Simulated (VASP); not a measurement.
# Si4C3 (P1) in VASP: further runs

Aim: see how the results for Si4C3 move with the level of theory and the settings. Levels: PBE, HSE06. Tasks: single point.

Program: VASP 6.6.1. These are calculated values, not measurements. Logs are shortened: lines on timing, memory, paths and dates and some standing lists are left out, and cuts for length are marked.

## (1) The cell of the first run

The typed cell holds 7 atoms: a = 4.360 Å, b = 4.360 Å, c = 4.360 Å, α = 90.00°, β = 90.00°, γ = 90.00°.

## (2) Single point, PBE

INCAR

```
SYSTEM = Si4C3
ALGO = Normal ; EDIFF = 1E-6
ENCUT = 600 ; GGA = PE
GGA_COMPAT = .FALSE. ; ISIF = 2
ISMEAR = 0 ; LASPH = .TRUE.
LCHARG = .FALSE. ; LREAL = .FALSE.
LWAVE = .FALSE. ; NBANDS = 23
NELM = 120 ; PREC = Accurate
SIGMA = 0.01
```

KPOINTS

```
k-points
0
G
  2 2 2
  0 0 0
```

POSCAR

```
Si4C3
1.0
    4.3600000000      0.0000000000      0.0000000000
    0.0000000000      4.3600000000      0.0000000000
    0.0000000000      0.0000000000      4.3600000000
Si C
4 3
Direct
    0.9973590000      0.0038560000      0.9874800000
    0.0060650000      0.5021360000      0.4975110000
    0.5061400000      0.0141010000      0.5130130000
    0.5141400000      0.5157040000      0.0037810000
    0.2500100000      0.2475510000      0.2584610000
    0.2453710000      0.7500110000      0.7373220000
    0.7534970000      0.2620720000      0.7499290000
```

Potentials or basis: VASP PAW PBE potentials, release 64 (Si, C).

Started as:

```console
> cat potpaw_PBE.64/Si/POTCAR potpaw_PBE.64/C/POTCAR > POTCAR
> mpirun -np 1 vasp_std > vasp.out
```

OUTCAR:

```text
SYSTEM = Si4C3
   EDIFF = 1E-6
   ENCUT = 600
   GGA = PE
   ISIF = 2
   ISMEAR = 0
   LASPH = .TRUE.
   LREAL = .FALSE.
   NELM = 120
   PREC = Accurate

 ion  position               nearest neighbor table
   1  0.997  0.004  0.987-   7 1.86   6 1.89   5 1.93   3 2.98   4 3.00   3 3.03   2 3.05   2 3.06
                             4 3.07   4 3.10   2 3.11   2 3.12   3 3.14
   2  0.006  0.502  0.498-   6 1.83   5 1.86   7 1.88   4 3.04   3 3.05   1 3.05   3 3.05   1 3.06
                             4 3.08   4 3.09   1 3.11   1 3.12   3 3.12   3 3.12   4 3.13
   3  0.506  0.014  0.513-   7 1.84   5 1.87   6 1.89   1 2.98   1 3.03   2 3.05   2 3.05   4 3.05
                             4 3.06   4 3.11   4 3.12   2 3.12   2 3.12   1 3.14
   4  0.514  0.516  0.004-   7 1.88   6 1.94   5 1.98   1 3.00   2 3.04   3 3.05   3 3.06   1 3.07
                             2 3.08   2 3.09   1 3.10   3 3.11   3 3.12   2 3.13
   5  0.250  0.248  0.258-   2 1.86   3 1.87   1 1.93   4 1.98
   6  0.245  0.750  0.737-   2 1.83   3 1.89   1 1.89   4 1.94
   7  0.753  0.262  0.750-   3 1.84   1 1.86   2 1.88   4 1.88

  LATTYP: Found a simple cubic cell.
 ALAT       =     4.3600000000

  Lattice vectors:

 A1 = (   4.3600000000,   0.0000000000,   0.0000000000)
 A2 = (   0.0000000000,   4.3600000000,   0.0000000000)
 A3 = (   0.0000000000,   0.0000000000,   4.3600000000)

Analysis of symmetry for initial positions (statically):
=====================================================================
 Subroutine PRICEL returns:
 Original cell was already a primitive cell.

 Routine SETGRP: Setting up the symmetry group for a
 simple cubic supercell.

 Subroutine GETGRP returns: Found  1 space group operations
 (whereof  1 operations were pure point group operations)
 out of a pool of 48 trial point group operations.

The static configuration has the point symmetry C_1 .

Analysis of symmetry for dynamics (positions and initial velocities):
=====================================================================
 Subroutine PRICEL returns:
 Original cell was already a primitive cell.

 Routine SETGRP: Setting up the symmetry group for a
 simple cubic supercell.

 Subroutine GETGRP returns: Found  1 space group operations
 (whereof  1 operations were pure point group operations)
 out of a pool of 48 trial point group operations.

The dynamic configuration has the point symmetry C_1 .

 Subroutine INISYM returns: Found  1 space group operations
 (whereof  1 operations are pure point group operations),
 and found     1 'primitive' translations
[... 93 lines left out ...]
   NFREE  =      0    steps in history (QN), initial steepest desc. (CG)
   ISIF   =      2    stress and relaxation
   ISYM   =      2    0-nonsym 1-usesym 2-fastsym
   POTIM  = 0.5000    time-step for ionic-motion
   TEBEG  =    0.0;   TEEND  =   0.0 temperature during run
   PSTRESS=    0.0 pullay stress
   NELECT =      28.0000    total number of electrons
   NUPDOWN=      -1.0000    fix difference up-down
   EMIN   =  10.00;   EMAX   =-10.00  energy-range for DOS
   EFERMI =   0.00;   METHOD = LEGACY
   ISMEAR =     0;   SIGMA  =   0.01  broadening in eV -4-tet -1-fermi 0-gaus
   EFERMI_NEDOS =   21; number of points for ismear=-14 and -15
   IALGO  =     38    algorithm
   IMIX   =      4    mixing-type and parameters
     AMIX     =   0.40;   BMIX     =  1.00
     AMIX_MAG =   1.60;   BMIX_MAG =  1.00
  volume/ion in A,a.u.               =      11.84        79.90
  Fermi-wavevector in a.u.,A,eV,Ry     =   1.140182  2.154632 17.687792  1.300016
  Thomas-Fermi vector in A             =   2.276885
   LORBIT       =      0    0 simple, 1 ext, 2 COOP (PROOUT), +10 PAW based schemes
   GGA     = PE    functional components
   LHFCALC =     F    Hartree Fock is set to
   AEXX    =    0.0000 exact exchange contribution
   IVDW    =     0    specifies the selected vdW correction
   LEPSILON=     F    determine dielectric tensor
   LRPA    =     F    only Hartree local field effects (RPA)
 non-spin polarized calculation
 Gauss-broadening in eV      SIGMA  =   0.01
  energy-cutoff  :      600.00
  volume of cell :       82.88
 maximum number of plane-waves:      2800
 NGX is ok and might be reduce to    36

 number of electron      27.9999999 magnetization

 Free energy of the ion-electron system (eV)
  ---------------------------------------------------
  ext. energy  EPLUGINS =         0.00000000
  ---------------------------------------------------
  free energy    TOTEN  =       -47.65874052 eV

  energy without entropy =      -47.65874052  energy(sigma->0) =      -47.65874052

 E-fermi :   9.2850     XC(G=0): -11.0043

 val. band max:        9.1867739536   @ k =   0.0000   0.0000   0.0000
 cond. band min:       9.4706797289   @ k =   0.5000   0.0000   0.0000
 fundamental gap:      0.2839057753
 Fermi energy:         9.2849600738

 k-point     1 :       0.0000    0.0000    0.0000
  band No.  band energies     occupation
      1      -7.6228      2.00000
      2      -3.3748      2.00000
      3      -3.0772      2.00000
      4      -0.1420      2.00000
      5      -0.0069      2.00000
      6       0.0672      2.00000
[... 197 lines left out ...]
     22      14.7074      0.00000
     23      15.0152      0.00000

------------------------ aborting loop because EDIFF is reached ----------------------------------------

  FORCE on cell =-STRESS in cart. coord.  units (eV):
  Direction    XX          YY          ZZ          XY          YZ          ZX
  --------------------------------------------------------------------------------------
  -------------------------------------------------------------------------------------
  Total       -1.3925833     -0.5872359     -0.2760265     -0.8610335      0.7972416     -0.0657460
  in kB      -26.9198296    -11.3517739     -5.3358292    -16.6445165     15.4113632     -1.2709256
  external PRESSURE =     -14.5358109 kB  Pullay stress =       0.0000000 kB

 VOLUME and BASIS-vectors are now :
 -----------------------------------------------------------------------------
  energy-cutoff  :      600.00
  volume of cell :       82.88
      direct lattice vectors                 reciprocal lattice vectors
     4.360000000  0.000000000  0.000000000     0.229357798  0.000000000  0.000000000
     0.000000000  4.360000000  0.000000000     0.000000000  0.229357798  0.000000000
     0.000000000  0.000000000  4.360000000     0.000000000  0.000000000  0.229357798

 POSITION                                       TOTAL-FORCE (eV/Angst)
 -----------------------------------------------------------------------------------
      4.34849      0.01681      4.30541         0.524404     -0.267699      1.217404
      0.02644      2.18931      2.16915        -0.551344      0.091109     -0.757511
      2.20677      0.06148      2.23674        -0.478357     -0.765108     -0.974706
      2.24165      2.24847      0.01649        -0.750619      0.053798      0.829245
      1.09004      1.07932      1.12689         0.364781      0.175870     -1.493420
      1.06982      3.27005      3.21472         0.847690      0.610009      0.989614
      3.28525      1.14263      3.26969         0.043445      0.102020      0.189374
 -----------------------------------------------------------------------------------
    total drift:                                0.000043     -0.000019     -0.000194

  FREE ENERGIE OF THE ION-ELECTRON SYSTEM (eV)
  ---------------------------------------------------
  free  energy   TOTEN  =       -47.6587405213 eV

  energy  without entropy=      -47.6587405213  energy(sigma->0) =      -47.65874052
```

stdout:

```text
POSCAR found type information on POSCAR SiC
 POSCAR found :  2 types and       7 ions
 scaLAPACK will be used
 LDA part: xc-table for (Slater+PW92), standard interpolation
 POSCAR, INCAR and KPOINTS ok, starting setup
 FFT: planning ... GRIDC
 FFT: planning ... GRID_SOFT
 FFT: planning ... GRID
 WAVECAR not read
 entering main loop
```

Run time: 28 s. Hardware: 1 thread of Intel Xeon 8481C, shared host; peak memory 0.2 GiB.

Results:

* Free energy: -47.6587 eV
* Pressure: -1.5 GPa
* Largest force: 1.547 eV/Å
* Band gap on the k mesh: zero (bands 14 and 15 overlap by 1.99 eV)

Forces in eV/Å, atoms in the order of the input:
```
Si   0.524 -0.268  1.217
Si  -0.551  0.091 -0.758
Si  -0.478 -0.765 -0.975
Si  -0.751  0.054  0.829
C    0.365  0.176 -1.493
C    0.848  0.610  0.990
C    0.043  0.102  0.189
```

Caveat: the k points lie up to 0.72 Å⁻¹ apart, too coarse for converged energies and pressures of a metal; forces of over 1 eV/Å act on the atoms, so gaps and moduli don't describe the material at rest.

## (3) Single point, PBE

INCAR

```
SYSTEM = Si4C3
PREC = Accurate
ENCUT = 600
EDIFF = 1E-6
ISMEAR = -1
SIGMA = 0.01
LREAL = .FALSE.
LASPH = .TRUE.
NELM = 120
ALGO = Normal
ISIF = 2
LWAVE = .FALSE.
LCHARG = .FALSE.
GGA = PE
NBANDS = 23
GGA_COMPAT = .FALSE.
```

KPOINTS

```
regular mesh
0
G
  2 2 2
  0 0 0
```

POSCAR is that of step 2.

Potentials or basis: VASP PAW PBE potentials, release 64 (Si, C).

Started as:

```console
> cat potpaw_PBE.64/Si/POTCAR potpaw_PBE.64/C/POTCAR > POTCAR
> mpirun -np 1 vasp_std > vasp.out
```

Run time: 30 s. Hardware: 1 thread of Intel Xeon 8481C, shared host; peak memory 0.2 GiB.

It converged, with:

* Free energy: -47.6587 eV
* Pressure: -1.5 GPa
* Largest force: 1.547 eV/Å
* Band gap on the k mesh: zero (bands 14 and 15 overlap by 1.99 eV)

Forces in eV/Å, atoms in the order of the input:
```
Si   0.524 -0.268  1.217
Si  -0.551  0.091 -0.758
Si  -0.478 -0.765 -0.975
Si  -0.751  0.054  0.829
C    0.365  0.176 -1.493
C    0.848  0.610  0.990
C    0.043  0.102  0.189
```

Stress tensor (GPa, compression positive):
```
-2.69 -1.66 -0.13
-1.66 -1.14  1.54
-0.13  1.54 -0.53
```

Levels at points of the mesh, in eV from the Fermi level:
| k point | band 10 | band 11 | band 12 | band 13 | band 14 | band 15 | band 16 | band 17 | band 18 | band 19 |
| --- | --- | --- | --- | --- | --- | --- | --- | --- | --- | --- |
| (0.00, 0.00, 0.00) | -5.21 | -3.95 | -3.84 | -3.64 | -0.57 | -0.14 | 0.56 | 1.59 | 1.66 | 1.91 |
| (0.50, 0.00, 0.00) | -6.43 | -4.02 | -3.79 | -2.55 | -2.05 | 0.14 | 0.29 | 2.24 | 2.71 | 3.26 |
| (0.00, 0.50, 0.00) | -6.22 | -4.11 | -4.01 | -2.55 | -2.26 | 0.18 | 0.44 | 2.14 | 2.69 | 3.36 |
| (0.00, 0.00, 0.50) | -6.11 | -4.34 | -4.16 | -2.63 | -2.42 | 0.31 | 0.48 | 2.05 | 2.71 | 3.54 |
| (0.50, 0.50, 0.00) | -6.04 | -3.71 | -3.63 | -3.40 | -2.12 | 0.58 | 0.89 | 3.63 | 3.95 | 4.15 |
| (0.00, 0.50, 0.50) | -6.13 | -3.63 | -3.35 | -3.01 | -1.88 | 0.34 | 0.60 | 3.88 | 3.97 | 4.17 |
| (0.50, 0.00, 0.50) | -6.00 | -3.69 | -3.43 | -3.24 | -1.99 | 0.39 | 0.85 | 3.80 | 4.06 | 4.12 |
| (0.50, 0.50, 0.50) | -3.34 | -3.23 | -3.19 | -2.86 | 1.85 | 2.06 | 2.23 | 3.44 | 3.54 | 3.55 |

Caveat: the k points lie up to 0.72 Å⁻¹ apart, too coarse for converged energies and pressures of a metal; forces of over 1 eV/Å act on the atoms, so gaps and moduli don't describe the material at rest.

(Continued in part 2 of 2.)

The gap in the log of VASP goes by the Fermi energy; the results here count the filled bands.